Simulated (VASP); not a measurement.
# KTaO2 (P-4m2) in VASP: a series of runs

The runs below take KTaO2 through single point, relaxation of cell and atoms, with PBE.

Everything below comes from runs of VASP 6.6.1. Logs are shortened: lines on timing, memory, paths and dates and some standing lists are left out, and cuts for length are marked.

## Step 1: The cell of the first run

The structure is tetragonal, space group P-4m2 (No. 115). The conventional cell has a = 3.832 Å, b = 3.832 Å, c = 5.397 Å, α = 90.00°, β = 90.00°, γ = 90.00°. Within 4.0 Å of K (site symmetry -4m2) lie 8 O at 3.01 to 3.63 Å and 8 Ta at 3.82 Å and 4 K at 3.83 Å. Within 2.6 Å of Ta (site symmetry -4m2) lie 4 O at 1.95 Å. O (site symmetry 2mm) has 2 Ta at 1.95 Å within 2.6 Å.

The cell was generated, and may not be a known phase.

## Step 2: Single point, PBE, collinear spin

The input, INCAR:

```
SYSTEM = KTaO2
ALGO = Normal
EDIFF = 1E-7
ENCUT = 520
GGA = PE
ISIF = 2
ISMEAR = 0
ISPIN = 2
LASPH = .TRUE.
LCHARG = .TRUE.
LELF = .TRUE.
LMAXMIX = 4
LORBIT = 11
LREAL = .FALSE.
LVHAR = .TRUE.
LWAVE = .FALSE.
MAGMOM = 0 1 0 0
NBANDS = 28
NELM = 150
PREC = Accurate
SIGMA = 0.1
```

The input, KPOINTS:

```
k-points
0
G
  4 4 4
  0 0 0
```

The input, POSCAR:

```
KTaO2
1.0
    3.8318903335      0.0000000000      0.0000000000
    0.0000000000      3.8318903335      0.0000000000
    0.0000000000      0.0000000000      5.3971553374
K Ta O
1 1 2
Direct
    0.5000000000      0.5000000000      0.0000000000
    0.0000000000      0.0000000000      0.5000000000
    0.5000000000      0.0000000000      0.5707805657
    0.0000000000      0.5000000000      0.4292194343
```

Potentials or basis: VASP PAW PBE potentials, release 64 (K_sv, Ta_pv, O).

Launch:

```console
$ cat potpaw_PBE.64/K_sv/POTCAR potpaw_PBE.64/Ta_pv/POTCAR potpaw_PBE.64/O/POTCAR > POTCAR
$ mpirun -np 1 vasp_std > vasp.out
```

OUTCAR:

```text
SYSTEM = KTaO2
   EDIFF = 1E-7
   ENCUT = 520
   GGA = PE
   ISIF = 2
   ISMEAR = 0
   ISPIN = 2
   LASPH = .TRUE.
   LORBIT = 11
   LREAL = .FALSE.
   NELM = 150
   PREC = Accurate

 ion  position               nearest neighbor table
   1  0.500  0.500  0.000-
   2  0.000  0.000  0.500-   3 1.95   4 1.95   4 1.95   3 1.95
   3  0.500  0.000  0.571-   2 1.95   2 1.95
   4  0.000  0.500  0.429-   2 1.95   2 1.95

  LATTYP: Found a simple tetragonal cell.
 ALAT       =     3.8318903335
 C/A-ratio  =     1.4084837685

  Lattice vectors:

 A1 = (   3.8318903335,   0.0000000000,   0.0000000000)
 A2 = (   0.0000000000,   3.8318903335,   0.0000000000)
 A3 = (   0.0000000000,   0.0000000000,   5.3971553374)

Analysis of symmetry for initial positions (statically):
=====================================================================
 Subroutine PRICEL returns:
 Original cell was already a primitive cell.

 Routine SETGRP: Setting up the symmetry group for a
 simple tetragonal supercell.

 Subroutine GETGRP returns: Found  8 space group operations
 (whereof  8 operations were pure point group operations)
 out of a pool of 16 trial point group operations.

The static configuration has the point symmetry D_2d.

Analysis of symmetry for dynamics (positions and initial velocities):
=====================================================================
 Subroutine PRICEL returns:
 Original cell was already a primitive cell.

 Routine SETGRP: Setting up the symmetry group for a
 simple tetragonal supercell.

 Subroutine GETGRP returns: Found  8 space group operations
 (whereof  8 operations were pure point group operations)
 out of a pool of 16 trial point group operations.

The dynamic configuration has the point symmetry D_2d.

Analysis of structural, dynamic, and magnetic symmetry:
=====================================================================
 Subroutine PRICEL returns:
 Original cell was already a primitive cell.

 Routine SETGRP: Setting up the symmetry group for a
 simple tetragonal supercell.

 Subroutine GETGRP returns: Found  8 space group operations
 (whereof  8 operations were pure point group operations)
 out of a pool of 16 trial point group operations.

The overall configuration has the point symmetry D_2d.

 Subroutine INISYM returns: Found  8 space group operations
 (whereof  8 operations are pure point group operations),
 and found     1 'primitive' translations

----------------------------------------------------------------------------------------

                                     Primitive cell

  volume of cell :      79.2485

  direct lattice vectors                    reciprocal lattice vectors
     3.831890334  0.000000000  0.000000000     0.260967803  0.000000000  0.000000000
     0.000000000  3.831890334  0.000000000     0.000000000  0.260967803  0.000000000
     0.000000000  0.000000000  5.397155337     0.000000000  0.000000000  0.185282790

  length of vectors
     3.831890334  3.831890334  5.397155337     0.260967803  0.260967803  0.185282790

  position of ions in fractional coordinates (direct lattice)
     0.500000000  0.500000000  0.000000000
     0.000000000  0.000000000  0.500000000
     0.500000000  0.000000000  0.570780566
     0.000000000  0.500000000  0.429219434

  ion indices of the primitive-cell ions
   primitive index   ion index
                 1           1
                 2           2
                 3           3
                 4           4

----------------------------------------------------------------------------------------

 KPOINTS: k-points

Automatic generation of k-mesh.
 Grid dimensions read from file:
 generate k-points for:    4    4    4

 Generating k-lattice:

  Cartesian coordinates                     Fractional coordinates (reciprocal lattice)
     0.065241951  0.000000000  0.000000000     0.250000000  0.000000000  0.000000000
     0.000000000  0.065241951  0.000000000     0.000000000  0.250000000  0.000000000
     0.000000000  0.000000000  0.046320698     0.000000000  0.000000000  0.250000000

  Length of vectors
     0.065241951  0.065241951  0.046320698

  Shift w.r.t. Gamma in fractional coordinates (k-lattice)
     0.000000000  0.000000000  0.000000000

 Subroutine IBZKPT returns following result:
 ===========================================

 Found     18 irreducible k-points:

 Following reciprocal coordinates:
            Coordinates               Weight
  0.000000  0.000000  0.000000      1.000000
  0.250000  0.000000  0.000000      4.000000
  0.500000  0.000000  0.000000      2.000000
  0.250000  0.250000  0.000000      4.000000
  0.500000  0.250000  0.000000      4.000000
  0.500000  0.500000  0.000000      1.000000
[... 10 lines left out ...]
  0.500000  0.250000  0.500000      4.000000
  0.500000  0.500000  0.500000      1.000000
   k-points           NKPTS =     18   k-points in BZ     NKDIM =     18   number of bands    NBANDS=     28
   number of dos      NEDOS =    301   number of ions     NIONS =      4
   total plane-waves  NPLWV =  31360
   dimension x,y,z NGX =    28 NGY =   28 NGZ =   40
   dimension x,y,z NGXF=    56 NGYF=   56 NGZF=   80
   ions per type =               1   1   2
   NGX,Y,Z   is equivalent  to a cutoff of  12.15, 12.15, 12.32 a.u.
   NGXF,Y,Z  is equivalent  to a cutoff of  24.30, 24.30, 24.64 a.u.
 SYSTEM =  KTaO2
   PREC   = accura    normal or accurate (medium, high low for compatibility)
   ISTART =      0    job   : 0-new  1-cont  2-samecut
   ICHARG =      2    charge: 1-file 2-atom 10-const
   ISPIN  =      2    spin polarized calculation?
   LNONCOLLINEAR =      F non collinear calculations
   LSORBIT =      F    spin-orbit coupling
   LASPH  =      T    aspherical Exc in radial PAW
   ENCUT  =  520.0 eV  38.22 Ry    6.18 a.u.   7.12  7.12 10.04*2*pi/ulx,y,z
   NELM   =    150;   NELMIN=  2; NELMDL= -5     # of ELM steps
   EDIFF  = 0.1E-06   stopping-criterion for ELM
   LREAL  =      F    real-space projection
   EDIFFG = 0.1E-05   stopping-criterion for IOM
   NSW    =      0    number of steps for IOM
   IBRION =     -1    ionic relax: 0-MD 1-quasi-New 2-CG
   NFREE  =      0    steps in history (QN), initial steepest desc. (CG)
   ISIF   =      2    stress and relaxation
   ISYM   =      2    0-nonsym 1-usesym 2-fastsym
   POTIM  = 0.5000    time-step for ionic-motion
   TEBEG  =    0.0;   TEEND  =   0.0 temperature during run
   PSTRESS=    0.0 pullay stress
   NELECT =      32.0000    total number of electrons
   NUPDOWN=      -1.0000    fix difference up-down
   EMIN   =  10.00;   EMAX   =-10.00  energy-range for DOS
   EFERMI =   0.00;   METHOD = LEGACY
   ISMEAR =     0;   SIGMA  =   0.10  broadening in eV -4-tet -1-fermi 0-gaus
   EFERMI_NEDOS =   21; number of points for ismear=-14 and -15
   IALGO  =     38    algorithm
   IMIX   =      4    mixing-type and parameters
     AMIX     =   0.40;   BMIX     =  1.00
     AMIX_MAG =   1.60;   BMIX_MAG =  1.00
  volume/ion in A,a.u.               =      19.81       133.70
  Fermi-wavevector in a.u.,A,eV,Ry     =   1.210025  2.286616 19.921125  1.464161
  Thomas-Fermi vector in A             =   2.345585
   LORBIT       =     11    0 simple, 1 ext, 2 COOP (PROOUT), +10 PAW based schemes
   GGA     = PE    functional components
   LHFCALC =     F    Hartree Fock is set to
   AEXX    =    0.0000 exact exchange contribution
   IVDW    =     0    specifies the selected vdW correction
   LEPSILON=     F    determine dielectric tensor
   LRPA    =     F    only Hartree local field effects (RPA)
 spin polarized calculation
 Gauss-broadening in eV      SIGMA  =   0.10
  energy-cutoff  :      520.00
  volume of cell :       79.25
 maximum number of plane-waves:      2172
   NGX = 15   NGY = 15   NGZ = 21

 number of electron      32.0000004 magnetization      -0.0001073

 number of electron      32.0000004 magnetization       0.0000055

 Free energy of the ion-electron system (eV)
  ---------------------------------------------------
  ext. energy  EPLUGINS =         0.00000000
  ---------------------------------------------------
  free energy    TOTEN  =       -30.63515719 eV

  energy without entropy =      -30.63491967  energy(sigma->0) =      -30.63503843

 E-fermi :   2.7710     XC(G=0):  -9.0615

 val. band max:        2.6261588034   @ k =   0.5000   0.5000   0.5000
 cond. band min:       2.9476642083   @ k =   0.0000   0.0000   0.0000
 fundamental gap:      0.3215054049
 Fermi energy:         2.7709606435

 spin component 1

 k-point     1 :       0.0000    0.0000    0.0000
  band No.  band energies     occupation
      1     -33.4876      1.00000
      2     -33.4876      1.00000
      3     -33.0043      1.00000
      4     -28.4604      1.00000
      5     -17.6880      1.00000
      6     -17.2113      1.00000
[... 20 lines left out ...]
     27      10.7230      0.00000
[... 504 lines left out ...]
      5     -16.1826      1.00000
      6     -16.1826      1.00000
[... 20 lines left out ...]
     27      11.6302      0.00000
     28      12.3834      0.00000
 Fermi energy:         2.7709606435

 spin component 2

 k-point     1 :       0.0000    0.0000    0.0000
  band No.  band energies     occupation
      1     -33.4876      1.00000
      2     -33.4876      1.00000
      3     -33.0043      1.00000
      4     -28.4604      1.00000
      5     -17.6880      1.00000
      6     -17.2113      1.00000
[... 20 lines left out ...]
     27      10.7230      0.00000
[... 505 lines left out ...]
      6     -16.1826      1.00000
[... 20 lines left out ...]
     27      11.6302      0.00000
     28      12.3834      0.00000

------------------------ aborting loop because EDIFF is reached ----------------------------------------

  FORCE on cell =-STRESS in cart. coord.  units (eV):
  Direction    XX          YY          ZZ          XY          YZ          ZX
  --------------------------------------------------------------------------------------
  -------------------------------------------------------------------------------------
  Total        0.2597963      0.2597963     -0.0536810      0.0000000      0.0000000      0.0000000
  in kB        5.2523361      5.2523361     -1.0852752      0.0000000      0.0000000      0.0000000
  external PRESSURE =       3.1397990 kB  Pullay stress =       0.0000000 kB

 VOLUME and BASIS-vectors are now :
 -----------------------------------------------------------------------------
  energy-cutoff  :      520.00
  volume of cell :       79.25
      direct lattice vectors                 reciprocal lattice vectors
     3.831890334  0.000000000  0.000000000     0.260967803  0.000000000  0.000000000
     0.000000000  3.831890334  0.000000000     0.000000000  0.260967803  0.000000000
     0.000000000  0.000000000  5.397155337     0.000000000  0.000000000  0.185282790

 POSITION                                       TOTAL-FORCE (eV/Angst)
 -----------------------------------------------------------------------------------
      1.91595      1.91595      0.00000        -0.000000     -0.000000      0.000000
      0.00000      0.00000      2.69858        -0.000000      0.000000      0.000000
      1.91595      0.00000      3.08059        -0.000000      0.000000      0.011988
      0.00000      1.91595      2.31656         0.000000      0.000000     -0.011988
 -----------------------------------------------------------------------------------
    total drift:                                0.000000      0.000000      0.000000

  FREE ENERGIE OF THE ION-ELECTRON SYSTEM (eV)
  ---------------------------------------------------
  free  energy   TOTEN  =       -30.6351571901 eV

  energy  without entropy=      -30.6349196671  energy(sigma->0) =      -30.63503843

 total charge

# of ion       s       p       d       tot
------------------------------------------
    1        1.961   5.578   0.030   7.569
    2        0.385   6.239   2.211   8.836
    3        1.571   3.494   0.000   5.065
    4        1.571   3.494   0.000   5.065
--------------------------------------------------
tot          5.489  18.806   2.241  26.535

 magnetization (x)

# of ion       s       p       d       tot
------------------------------------------
    1        0.000  -0.000   0.000  -0.000
    2        0.000  -0.000   0.000   0.000
    3       -0.000  -0.000   0.000  -0.000
    4       -0.000  -0.000   0.000  -0.000
--------------------------------------------------
tot          0.000  -0.000   0.000   0.000
```

Run time: 53 s. Hardware: 1 thread of Intel Xeon 8481C, shared host; peak memory 0.24 GiB.

What came out:

| Quantity | Value |
| --- | --- |
| Free energy | -30.6352 eV |
| Pressure | 0.3 GPa |
| Largest force | 0.012 eV/Å |
| Band gap on the k mesh | 0.32 eV (least direct gap 0.58 eV) |
| Net moment | 0.00 μB per cell |
| Valence electrons inside the program's atomic spheres | K 7.57; Ta 8.84; O 5.07 |

Forces in eV/Å, atoms in the order of the input:
```
K    0.000  0.000  0.000
Ta   0.000  0.000  0.000
O    0.000  0.000  0.012
O    0.000  0.000 -0.012
```

Caveat: spin-orbit coupling is left out, which moves the levels of the heavy elements. A k mesh can miss the band edges.

## Step 3: Relaxation of cell and atoms, PBE, collinear spin

This run uses another cell than the first one, of 20.62 Å³/atom.

The input, INCAR:

```
  ALGO = Normal
  EDIFF = 1E-6
  EDIFFG = -0.04
  ENCUT = 600
  GGA = PE
  IBRION = 2
  ISIF = 3
  ISMEAR = 0
  ISPIN = 2
  LASPH = T
  LCHARG = F
  LMAXMIX = 4
  LORBIT = 11
  LREAL = F
  LWAVE = F
  MAGMOM = 0 1 0 0
  NELM = 150
  NSW = 90
  PREC = Accurate
  SIGMA = 0.1
```

The input, KPOINTS:

```
k-points
0
Gamma
  4 4 4
```

The input, POSCAR:

```
KTaO2
1.0
    3.8806688100      0.0000000000      0.0000000000
    0.0000000000      3.8806688100      0.0000000000
    0.0000000000      0.0000000000      5.4762402900
K Ta O
1 1 2
Direct
    0.5000000000      0.5000000000      0.0000000000
    0.0000000000      0.0000000000      0.5000000000
    0.5000000000      0.0000000000      0.7684750000
    0.0000000000      0.5000000000      0.2315250000
```

Potentials or basis: VASP PAW PBE potentials, release 64 (K_sv, Ta_pv, O).

Launch:

```console
$ cat potpaw_PBE.64/K_sv/POTCAR potpaw_PBE.64/Ta_pv/POTCAR potpaw_PBE.64/O/POTCAR > POTCAR
$ mpirun -np 1 vasp_std > vasp.out
```

It took 15 min on 1 thread of Intel Xeon 8481C, shared host; peak memory 0.31 GiB.

It converged, with:

```
Free energy                                           : -30.6449 eV
Relaxed volume                                        : 19.76 Å³/atom
Relaxed cell                                          : a = 3.838 Å, b = 3.838 Å, c = 5.366 Å, α = 90.00°, β = 90.00°, γ = 90.00°
Space group after relaxing (to 0.1 Å)                 : P-4m2 (No. 115)
Energy gained by relaxing                             : 1576.2 meV/atom
Ionic steps                                           : 16
Pressure after relaxing                               : 0.0 GPa
Band gap on the k mesh                                : 0.30 eV (least direct gap 0.55 eV)
Net moment                                            : 0.00 μB per cell
Valence electrons inside the program's atomic spheres : K 7.57; Ta 8.83; O 5.06
```

Forces in eV/Å, atoms in the order of the input:
```
K    0.000  0.000  0.000
Ta   0.000  0.000  0.000
O    0.000  0.000 -0.002
O    0.000  0.000  0.002
```

Stress tensor (GPa, compression positive):
```
 0.03  0.00  0.00
 0.00  0.03  0.00
 0.00  0.00 -0.06
```

Step by step:
| step | energy change (eV) | largest force (eV/Å) | pressure (GPa) | volume (Å³) |
| --- | --- | --- | --- | --- |
| 1 | 0.0000 | 5.1491 | -11.39 | 82.47 |
| 2 | -3.1312 | 4.5508 | 1.20 | 66.17 |
| 3 | -3.4098 | 2.2564 | 34.47 | 55.90 |
| 4 | -3.6288 | 3.3291 | 17.64 | 59.84 |
| 5 | -5.2778 | 0.4647 | 13.52 | 65.79 |
| 6 | -5.6851 | 0.3112 | 14.24 | 69.13 |
| 7 | -5.7511 | 1.5215 | 15.98 | 76.11 |
| 8 | -4.7241 | 0.2156 | -14.88 | 107.01 |
| 9 | -6.1841 | 0.4934 | -0.70 | 85.96 |
| 10 | -6.1869 | 0.5441 | 0.15 | 85.30 |
| 11 | -6.1869 | 0.5592 | 0.39 | 85.11 |
| 12 | -6.2373 | 0.4438 | 0.18 | 83.60 |
| 13 | -6.3047 | 0.0387 | -0.28 | 79.10 |
| 14 | -6.3048 | 0.0161 | -0.27 | 79.27 |
| 15 | -6.3042 | 0.0274 | 0.57 | 78.60 |
| 16 | -6.3050 | 0.0022 | 0.00 | 79.06 |

Final structure:
```
K Ta O
1.0
     3.83841    0.00000    0.00000
     0.00000    3.83841    0.00000
     0.00000    0.00000    5.36597
K Ta O
1 1 2
Direct
  0.50000 0.50000 0.00000
  0.00000 0.00000 0.50000
  0.50000 0.00000 0.57033
  0.00000 0.50000 0.42967
```

Levels at points of the mesh, in eV from the valence-band top:
Spin up:
```
           k point  band 14  band 15  band 16  band 17  band 18  band 19
(0.00, 0.00, 0.00)    -4.27    -4.27    -1.77     0.30     1.79     1.79
(0.50, 0.00, 0.00)    -5.15    -4.39    -1.03     1.56     1.61     2.75
(0.50, 0.50, 0.00)    -5.49    -3.09    -1.10     1.89     1.89     4.47
(0.00, 0.00, 0.50)    -4.27    -4.27    -0.24     0.31     0.67     1.81
(0.50, 0.00, 0.50)    -5.13    -4.29    -0.43     1.48     1.99     2.41
(0.50, 0.50, 0.50)    -5.42    -3.16     0.00     1.29     1.80     1.80
```
Spin down:
| k point | band 14 | band 15 | band 16 | band 17 | band 18 | band 19 |
| --- | --- | --- | --- | --- | --- | --- |
| (0.00, 0.00, 0.00) | -4.27 | -4.27 | -1.77 | 0.30 | 1.79 | 1.79 |
| (0.50, 0.00, 0.00) | -5.15 | -4.39 | -1.03 | 1.56 | 1.61 | 2.75 |
| (0.50, 0.50, 0.00) | -5.49 | -3.09 | -1.10 | 1.89 | 1.89 | 4.47 |
| (0.00, 0.00, 0.50) | -4.27 | -4.27 | -0.24 | 0.31 | 0.67 | 1.81 |
| (0.50, 0.00, 0.50) | -5.13 | -4.29 | -0.43 | 1.48 | 1.99 | 2.41 |
| (0.50, 0.50, 0.50) | -5.42 | -3.16 | 0.00 | 1.29 | 1.80 | 1.80 |

Caveat: spin-orbit coupling is left out, which moves the levels of the heavy elements. A k mesh can miss the band edges.
